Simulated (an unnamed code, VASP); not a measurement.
**HfB3N in VASP and in the unnamed code**

File INCAR:

```
SYSTEM = HfB3N
PREC = Accurate
ENCUT = 600
EDIFF = 1E-7
ISMEAR = 0
SIGMA = 0.1
LREAL = .FALSE.
LASPH = .TRUE.
NELM = 120
ALGO = Normal
ISIF = 3
LWAVE = .FALSE.
LCHARG = .FALSE.
GGA = PE
IBRION = 2
NSW = 90
EDIFFG = -0.04
GGA_COMPAT = .FALSE.
NELMIN = 4
```

KPOINTS

```
Automatic mesh
0
G
  6 6 6
  0 0 0
```

The input POSCAR:

```
HfB3N
1.0
    2.4313117200      1.4037184800      2.7780017500
   -2.4313117200      1.4037184800      2.7780017500
    0.0000000000     -2.8074369600      2.7780017500
Hf B N
1 3 1
Direct
    0.0000000000      0.0000000000      0.0000000000
    0.5000000000      0.7514317500      0.2485682500
    0.2485682500      0.5000000000      0.7514317500
    0.7514317500      0.2485682500      0.5000000000
    0.5000000000      0.5000000000      0.5000000000
```

Input for the unnamed code:

```yaml
crystal:
  lattice:
    - [2.43131172, 1.40371848, 2.77800175]
    - [-2.43131172, 1.40371848, 2.77800175]
    - [0.0, -2.80743696, 2.77800175]
  atoms:
    - { symbol: Hf, position: [0.0, 0.0, 0.0] }
    - { symbol: B, position: [0.5, 0.75143175, 0.24856825] }
    - { symbol: B, position: [0.24856825, 0.5, 0.75143175] }
    - { symbol: B, position: [0.75143175, 0.24856825, 0.5] }
    - { symbol: "N", position: [0.5, 0.5, 0.5] }
basis:
  ecutwfc: 420
kpoints:
  mp_grid: { grid: [6, 6, 6] }
hamiltonian:
  xc: pbe
scf:
  occupations: { method: gaussian, width: 0.1 }
  lower_state_search: "off"
output:
  forces: true
  stress: true
  eigenvalues: true
relax:
  adjacent_minimum: "off"
  f_tol: 0.04
  max_steps: 70
  cell: { stress_tol: 0.4 }
```

Change from the starting cell: species swapped into the NaNO3 type (R32, No. 155).

Alike in both runs: task relaxation of cell and atoms; functional PBE; k mesh 6 × 6 × 6; occupations gaussian, width 0.1 eV; no spin polarisation.

|  | VASP | unnamed code |
| --- | --- | --- |
| version | VASP 6.6.1 | unnamed code |
| potentials or method | VASP PAW PBE potentials, release 64 (Hf_pv, B, N), cutoff 600 eV | scalar-relativistic, plane waves, PAW |
| valence electrons in the cell | 24 | 40 |

|  | VASP | unnamed code | unnamed code less VASP |
| --- | --- | --- | --- |
| gap on the k mesh at the Fermi level, each at its own relaxed structure (eV) | none | none | - |
| relaxed volume (Å³/atom) | 9.95 | 10.02 | +0.071 |
| relaxed cell length with the largest relative difference (Å) | 3.902 | 3.912 | +0.0095 |

A gap of «none» marks a metal or a gap that the smearing closes. VASP's potentials hold 24 valence electrons a cell and the unnamed code's 40, so a difference there can come from the potentials and not from the codes.

Neither program's run includes spin-orbit coupling.

Time and hardware:

- unnamed code: 245 s of wall time on 1 thread of an Arm Neoverse N1, started by `dft run input.yaml --threads 1 --pin off --max-ram 2560MiB --backend cpu --events-out ev --progress --plain --runs-dir out`.

Each time is that of a single run on a host shared with other jobs, which can slow it. The unnamed code's time covers its whole relaxation, of 19 steps. The unnamed code was a development build.
